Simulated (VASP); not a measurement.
A run of VASP 6.6.1 is set up as follows.

The input INCAR:

```
PREC = Accurate
ENCUT = 520
EDIFF = 1E-6
ISMEAR = 0
SIGMA = 0.1
LREAL = False
LASPH = True
NELM = 100
ALGO = Normal
ISIF = 2
LWAVE = False
LCHARG = False
LDIPOL = True
IDIPOL = 3
DIPOL = 0.5 0.5 0.308
GGA = PE
NBANDS = 47
```

File KPOINTS:

```
Automatic mesh
0
Gamma
  6 6 1
```

The input POSCAR:

```
Ti3H
1.0
    4.6037402166      0.0000000000      0.0000000000
   -2.3018701083      3.9869559800      0.0000000000
    0.0000000000      0.0000000000     22.4968207969
Ti H
6 2
Direct
    0.6666666667      0.3333333333      0.1778029010
    0.3333333333      0.6666666667      0.2195747826
    0.0000000000      0.0000000000      0.2613466643
    0.6666666667      0.3333333333      0.2980472831
    0.3333333333      0.6666666667      0.3304570154
    0.0000000000      0.0000000000      0.3776898467
    0.2757079166      0.7242920834      0.3976926730
    0.3909587501      0.6090412499      0.3976926730
```

Potentials or basis: VASP PAW PBE potentials, release 64 (Ti_sv, H).

Launch:

```console
$ cat potpaw_PBE.64/Ti_sv/POTCAR potpaw_PBE.64/H/POTCAR > POTCAR
$ mpirun -np 1 vasp_std > vasp.out
```

(1) What does it give for the band gap on the k mesh?

(2) Predict the largest force.

Answers

(1) zero (bands 37 and 38 overlap by 0.13 eV).

(2) 4.002 eV/Å.

The PBE single point behind this (8 atoms in its input) took 6.1 min of wall time on one MPI rank of AMD EPYC 9R45 (Zen 5). The host was shared with other jobs, which can slow a run.
